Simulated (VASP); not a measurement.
# HfTeSe5 (P4mm) in VASP: single point with PBE

Aim: the single point of HfTeSe5 with PBE.

Program: VASP 6.6.1. These are calculated values, not measurements. Logs are shortened: lines on timing, memory, paths and dates and some standing lists are left out, and cuts for length are marked.

## 1. The cell of the first run

The structure is tetragonal, space group P4mm (No. 99). The conventional cell has a = 6.472 Å, b = 6.472 Å, c = 10.410 Å, α = 90.00°, β = 90.00°, γ = 90.00°. Within 3.2 Å of Hf (site symmetry 4mm) lie 1 Se at 2.40 Å and 1 Te at 2.69 Å. Te (site symmetry 4mm) has 1 Hf at 2.69 Å and 4 Se at 3.38 Å within 3.6 Å. Within 3.1 Å of Se (site symmetry m) lie 3 Se at 2.23 to 3.00 Å. Within 3.2 Å of Se (site symmetry 4mm) lie 1 Hf at 2.40 Å.

The cell was generated, and may not be a known phase.

## 2. Single point, PBE

File INCAR:

```
  PREC = Accurate
  ENCUT = 500
  EDIFF = 1E-6
  ISMEAR = 0
  SIGMA = 0.15
  LREAL = F
  LASPH = T
  NELM = 120
  ALGO = Normal
  ISIF = 2
  LWAVE = F
  LCHARG = F
  GGA = PE
  NBANDS = 32
  GGA_COMPAT = F
```

File KPOINTS:

```
regular mesh
0
Gamma
  3 3 2
```

File POSCAR:

```
HfTeSe5
1.0
    6.4722158598      0.0000000000      0.0000000000
    0.0000000000      6.4722158598      0.0000000000
    0.0000000000      0.0000000000     10.4096722450
Hf Te Se
1 1 5
Direct
    0.5000000000      0.5000000000      0.7384946315
    0.5000000000      0.5000000000      0.4798072100
    0.8279202318      0.5000000000      0.2269892791
    0.1720797682      0.5000000000      0.2269892791
    0.5000000000      0.8279202318      0.2269892791
    0.5000000000      0.1720797682      0.2269892791
    0.5000000000      0.5000000000      0.9691330722
```

Potentials or basis: VASP PAW PBE potentials, release 64 (Hf_pv, Te, Se).

Launch:

```bash
$ cat potpaw_PBE.64/Hf_pv/POTCAR potpaw_PBE.64/Te/POTCAR potpaw_PBE.64/Se/POTCAR > POTCAR
$ mpirun -np 1 vasp_std > vasp.out
```

OUTCAR:

```text
PREC = Accurate
   ENCUT = 500
   EDIFF = 1E-6
   ISMEAR = 0
   LREAL = F
   LASPH = T
   NELM = 120
   ISIF = 2
   GGA = PE

 ion  position               nearest neighbor table
   1  0.500  0.500  0.738-   7 2.40   2 2.69
   2  0.500  0.500  0.480-   1 2.69
   3  0.828  0.500  0.227-   4 2.23
   4  0.172  0.500  0.227-   3 2.23
   5  0.500  0.828  0.227-   6 2.23
   6  0.500  0.172  0.227-   5 2.23
   7  0.500  0.500  0.969-   1 2.40

  LATTYP: Found a simple tetragonal cell.
 ALAT       =     6.4722158598
 C/A-ratio  =     1.6083629580

  Lattice vectors:

 A1 = (   6.4722158598,   0.0000000000,   0.0000000000)
 A2 = (   0.0000000000,   6.4722158598,   0.0000000000)
 A3 = (   0.0000000000,   0.0000000000,  10.4096722450)

Analysis of symmetry for initial positions (statically):
=====================================================================
 Subroutine PRICEL returns:
 Original cell was already a primitive cell.

 Routine SETGRP: Setting up the symmetry group for a
 simple tetragonal supercell.

 Subroutine GETGRP returns: Found  8 space group operations
 (whereof  8 operations were pure point group operations)
 out of a pool of 16 trial point group operations.

The static configuration has the point symmetry C_4v.

Analysis of symmetry for dynamics (positions and initial velocities):
=====================================================================
 Subroutine PRICEL returns:
 Original cell was already a primitive cell.

 Routine SETGRP: Setting up the symmetry group for a
 simple tetragonal supercell.

 Subroutine GETGRP returns: Found  8 space group operations
 (whereof  8 operations were pure point group operations)
 out of a pool of 16 trial point group operations.

The dynamic configuration has the point symmetry C_4v.

 Subroutine INISYM returns: Found  8 space group operations
 (whereof  8 operations are pure point group operations),
 and found     1 'primitive' translations

----------------------------------------------------------------------------------------

                                     Primitive cell

  volume of cell :     436.0568

  direct lattice vectors                    reciprocal lattice vectors
     6.472215860  0.000000000  0.000000000     0.154506590  0.000000000  0.000000000
     0.000000000  6.472215860  0.000000000     0.000000000  0.154506590  0.000000000
     0.000000000  0.000000000 10.409672245     0.000000000  0.000000000  0.096064504

  length of vectors
     6.472215860  6.472215860 10.409672245     0.154506590  0.154506590  0.096064504

  position of ions in fractional coordinates (direct lattice)
     0.500000000  0.500000000  0.738494632
     0.500000000  0.500000000  0.479807210
     0.827920232  0.500000000  0.226989279
     0.172079768  0.500000000  0.226989279
     0.500000000  0.827920232  0.226989279
     0.500000000  0.172079768  0.226989279
     0.500000000  0.500000000  0.969133072

  ion indices of the primitive-cell ions
   primitive index   ion index
                 1           1
                 2           2
                 3           3
                 4           4
                 5           5
                 6           6
                 7           7

----------------------------------------------------------------------------------------

 KPOINTS: regular mesh

Automatic generation of k-mesh.
 Grid dimensions read from file:
 generate k-points for:    3    3    2

 Generating k-lattice:

  Cartesian coordinates                     Fractional coordinates (reciprocal lattice)
     0.051502197  0.000000000  0.000000000     0.333333333  0.000000000  0.000000000
     0.000000000  0.051502197  0.000000000     0.000000000  0.333333333  0.000000000
     0.000000000  0.000000000  0.048032252     0.000000000  0.000000000  0.500000000

  Length of vectors
     0.051502197  0.051502197  0.048032252

  Shift w.r.t. Gamma in fractional coordinates (k-lattice)
     0.000000000  0.000000000  0.000000000

 Subroutine IBZKPT returns following result:
 ===========================================

 Found      6 irreducible k-points:

 Following reciprocal coordinates:
            Coordinates               Weight
  0.000000  0.000000  0.000000      1.000000
  0.333333  0.000000  0.000000      4.000000
  0.333333  0.333333  0.000000      4.000000
  0.000000  0.000000  0.500000      1.000000
  0.333333  0.000000  0.500000      4.000000
  0.333333  0.333333  0.500000      4.000000
   k-points           NKPTS =      6   k-points in BZ     NKDIM =      6   number of bands    NBANDS=     32
   number of dos      NEDOS =    301   number of ions     NIONS =      7
   total plane-waves  NPLWV = 184320
   dimension x,y,z NGX =    48 NGY =   48 NGZ =   80
   dimension x,y,z NGXF=    96 NGYF=   96 NGZF=  160
   ions per type =               1   1   5
   NGX,Y,Z   is equivalent  to a cutoff of  12.33, 12.33, 12.78 a.u.
   NGXF,Y,Z  is equivalent  to a cutoff of  24.66, 24.66, 25.55 a.u.
 SYSTEM =  unknown system
   PREC   = accura    normal or accurate (medium, high low for compatibility)
   ISTART =      0    job   : 0-new  1-cont  2-samecut
   ICHARG =      2    charge: 1-file 2-atom 10-const
   ISPIN  =      1    spin polarized calculation?
   LNONCOLLINEAR =      F non collinear calculations
   LSORBIT =      F    spin-orbit coupling
   LASPH  =      T    aspherical Exc in radial PAW
   ENCUT  =  500.0 eV  36.75 Ry    6.06 a.u.  11.80 11.80 18.98*2*pi/ulx,y,z
   NELM   =    120;   NELMIN=  2; NELMDL= -5     # of ELM steps
   EDIFF  = 0.1E-05   stopping-criterion for ELM
   LREAL  =      F    real-space projection
   EDIFFG = 0.1E-04   stopping-criterion for IOM
   NSW    =      0    number of steps for IOM
   IBRION =     -1    ionic relax: 0-MD 1-quasi-New 2-CG
   NFREE  =      0    steps in history (QN), initial steepest desc. (CG)
   ISIF   =      2    stress and relaxation
   ISYM   =      2    0-nonsym 1-usesym 2-fastsym
   POTIM  = 0.5000    time-step for ionic-motion
   TEBEG  =    0.0;   TEEND  =   0.0 temperature during run
   PSTRESS=    0.0 pullay stress
   NELECT =      46.0000    total number of electrons
   NUPDOWN=      -1.0000    fix difference up-down
   EMIN   =  10.00;   EMAX   =-10.00  energy-range for DOS
   EFERMI =   0.00;   METHOD = LEGACY
   ISMEAR =     0;   SIGMA  =   0.15  broadening in eV -4-tet -1-fermi 0-gaus
   EFERMI_NEDOS =   21; number of points for ismear=-14 and -15
   IALGO  =     38    algorithm
   IMIX   =      4    mixing-type and parameters
     AMIX     =   0.40;   BMIX     =  1.00
     AMIX_MAG =   1.60;   BMIX_MAG =  1.00
  volume/ion in A,a.u.               =      62.29       420.38
  Fermi-wavevector in a.u.,A,eV,Ry     =   0.773535  1.461768  8.141125  0.598356
  Thomas-Fermi vector in A             =   1.875399
   LORBIT       =      0    0 simple, 1 ext, 2 COOP (PROOUT), +10 PAW based schemes
   GGA     = PE    functional components
   LHFCALC =     F    Hartree Fock is set to
   AEXX    =    0.0000 exact exchange contribution
   IVDW    =     0    specifies the selected vdW correction
   LEPSILON=     F    determine dielectric tensor
   LRPA    =     F    only Hartree local field effects (RPA)
 non-spin polarized calculation
 Gauss-broadening in eV      SIGMA  =   0.15
  energy-cutoff  :      500.00
  volume of cell :      436.06
 maximum number of plane-waves:     11081
 NGX is ok and might be reduce to    48

 number of electron      46.0000000 magnetization

 Free energy of the ion-electron system (eV)
  ---------------------------------------------------
  ext. energy  EPLUGINS =         0.00000000
  ---------------------------------------------------
  free energy    TOTEN  =       -26.37203739 eV

  energy without entropy =      -26.29704616  energy(sigma->0) =      -26.33454177

 E-fermi :  -1.2063     XC(G=0):  -5.4731

 val. band max:       -1.2608622683   @ k =   0.3333   0.0000   0.0000
 cond. band min:      -1.1415552842   @ k =   0.3333   0.3333   0.0000
 fundamental gap:      0.1193069841
 Fermi energy:        -1.2063214616

 k-point     1 :       0.0000    0.0000    0.0000
  band No.  band energies     occupation
      1     -33.5367      2.00000
      2     -33.5367      2.00000
      3     -32.8598      2.00000
      4     -16.3094      2.00000
      5     -15.5133      2.00000
      6     -12.9027      2.00000
[... 24 lines left out ...]
     31       1.9201      0.00000
     32       1.9201      0.00000

 k-point     2 :       0.3333    0.0000    0.0000
  band No.  band energies     occupation
      1     -33.5367      2.00000
      2     -33.5367      2.00000
      3     -32.8598      2.00000
      4     -16.1375      2.00000
      5     -15.7277      2.00000
      6     -12.9974      2.00000
[... 24 lines left out ...]
     31       1.7727      0.00000
     32       2.2913      0.00000

 k-point     3 :       0.3333    0.3333    0.0000
  band No.  band energies     occupation
      1     -33.5367      2.00000
      2     -33.5367      2.00000
      3     -32.8598      2.00000
      4     -16.0103      2.00000
      5     -15.7994      2.00000
      6     -13.4652      2.00000
[... 24 lines left out ...]
     31       1.3236      0.00000
     32       2.4345      0.00000

 k-point     4 :       0.0000    0.0000    0.5000
  band No.  band energies     occupation
      1     -33.5367      2.00000
      2     -33.5367      2.00000
      3     -32.8598      2.00000
      4     -16.3088      2.00000
      5     -15.5133      2.00000
      6     -12.9105      2.00000
[... 24 lines left out ...]
     31       2.1044      0.00000
     32       2.1044      0.00000

 k-point     5 :       0.3333    0.0000    0.5000
  band No.  band energies     occupation
      1     -33.5367      2.00000
      2     -33.5367      2.00000
      3     -32.8598      2.00000
      4     -16.1370      2.00000
      5     -15.7277      2.00000
      6     -12.9716      2.00000
[... 24 lines left out ...]
     31       2.0025      0.00000
     32       2.2793      0.00000

 k-point     6 :       0.3333    0.3333    0.5000
  band No.  band energies     occupation
      1     -33.5367      2.00000
      2     -33.5367      2.00000
      3     -32.8598      2.00000
      4     -16.0101      2.00000
      5     -15.7994      2.00000
      6     -13.4348      2.00000
[... 24 lines left out ...]
     31       1.1463      0.00000
     32       2.4182      0.00000

------------------------ aborting loop because EDIFF is reached ----------------------------------------

  FORCE on cell =-STRESS in cart. coord.  units (eV):
  Direction    XX          YY          ZZ          XY          YZ          ZX
  --------------------------------------------------------------------------------------
  -------------------------------------------------------------------------------------
  Total        0.4384939      0.4384939     -0.4184745      0.0000000      0.0000000      0.0000000
  in kB        1.6111320      1.6111320     -1.5375759      0.0000000      0.0000000      0.0000000
  external PRESSURE =       0.5615627 kB  Pullay stress =       0.0000000 kB

 VOLUME and BASIS-vectors are now :
 -----------------------------------------------------------------------------
  energy-cutoff  :      500.00
  volume of cell :      436.06
      direct lattice vectors                 reciprocal lattice vectors
     6.472215860  0.000000000  0.000000000     0.154506590  0.000000000  0.000000000
     0.000000000  6.472215860  0.000000000     0.000000000  0.154506590  0.000000000
     0.000000000  0.000000000 10.409672245     0.000000000  0.000000000  0.096064504

 POSITION                                       TOTAL-FORCE (eV/Angst)
 -----------------------------------------------------------------------------------
      3.23611      3.23611      7.68749        -0.000000      0.000000      0.069396
      3.23611      3.23611      4.99464        -0.000000      0.000000      0.003643
      5.35848      3.23611      2.36288         0.002454     -0.000000     -0.001720
      1.11374      3.23611      2.36288        -0.002454      0.000000     -0.001720
      3.23611      5.35848      2.36288        -0.000000      0.002454     -0.001720
      3.23611      1.11374      2.36288         0.000000     -0.002454     -0.001720
      3.23611      3.23611     10.08836        -0.000000     -0.000000     -0.066159
 -----------------------------------------------------------------------------------
    total drift:                                0.000000      0.000000     -0.001415

  FREE ENERGIE OF THE ION-ELECTRON SYSTEM (eV)
  ---------------------------------------------------
  free  energy   TOTEN  =       -26.3720373875 eV

  energy  without entropy=      -26.2970461568  energy(sigma->0) =      -26.33454177
```

Run time: 1.9 min. Hardware: 1 thread of Intel Xeon (Emerald Rapids), shared host; peak memory 0.47 GiB.

Results:

```yaml
Free_energy: -26.3720 eV
Pressure: 0.1 GPa
Largest_force: 0.069 eV/Å
Band_gap_on_the_k_mesh: zero (bands 23 and 24 overlap by 0.17 eV)
```

Forces on the atoms (eV/Å):
```
Hf   0.000  0.000  0.069
Te   0.000  0.000  0.004
Se   0.002  0.000 -0.002
Se  -0.002  0.000 -0.002
Se   0.000  0.002 -0.002
Se   0.000 -0.002 -0.002
Se   0.000  0.000 -0.066
```

Levels at points of the mesh, in eV from the Fermi level:
```
           k point  band 20  band 21  band 22  band 23  band 24  band 25  band 26  band 27
(0.00, 0.00, 0.00)    -1.03    -1.03    -0.67    -0.13    -0.11    -0.11     0.83     0.97
(0.00, 0.00, 0.50)    -1.60    -1.60    -0.71    -0.09     0.49     0.49     0.84     0.97
```

Caveat: spin-orbit coupling is left out, which moves the levels of the heavy elements.

The gap in the log of VASP goes by the Fermi energy; the results here count the filled bands.